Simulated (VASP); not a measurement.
**NaCl: single point with PBEsol**

Crystal: NaCl.

```
Na Cl
1.0
     0.00000    2.43067    2.43067
     2.43067    0.00000    2.43067
     2.43067    2.43067    0.00000
Na Cl
1 1
Direct
  0.00000 0.00000 0.00000
  0.50000 0.50000 0.50000
```

```yaml
Program: VASP 6.6.1
Task: single point
Functional: PBEsol
Potentials_or_basis: VASP PAW PBE potentials, release 64 (Na_pv, Cl)
Cutoff: 500 eV
k_mesh: 12 × 12 × 12
Occupations: gaussian, width 0.02 eV
Spin: no spin polarisation
Dipole_correction: no
Further_INCAR_settings: ALGO = Normal; EDIFF = 1e-06; NBANDS = 14
```

```
Pressure               : 30.4 GPa
Band gap on the k mesh : 6.92 eV (least direct gap 7.27 eV)
```

Levels at points of the mesh, in eV from the valence-band top:
```
           k point  band 3  band 4  band 5  band 6  band 7  band 8  band 9  band 10  band 11  band 12
(0.00, 0.00, 0.00)  -20.35  -14.24    0.00    0.00    0.00    7.27   11.03    11.03    11.03    13.98
(0.50, 0.00, 0.00)  -20.36  -13.01   -3.83   -0.68   -0.68    7.64   11.71    11.71    14.48    18.11
(0.50, 0.50, 0.00)  -20.40  -13.03   -3.27   -1.20   -1.20    6.92    8.59    14.81    16.74    19.07
```

It took 32 s on 1 thread of Intel Xeon 8481C, with other jobs on the host, peak memory 0.16 GiB.

Caveat: the cell stands under pressure; the PAW data sets were made with another functional, which shifts forces and pressure a little. A k mesh can miss the band edges.
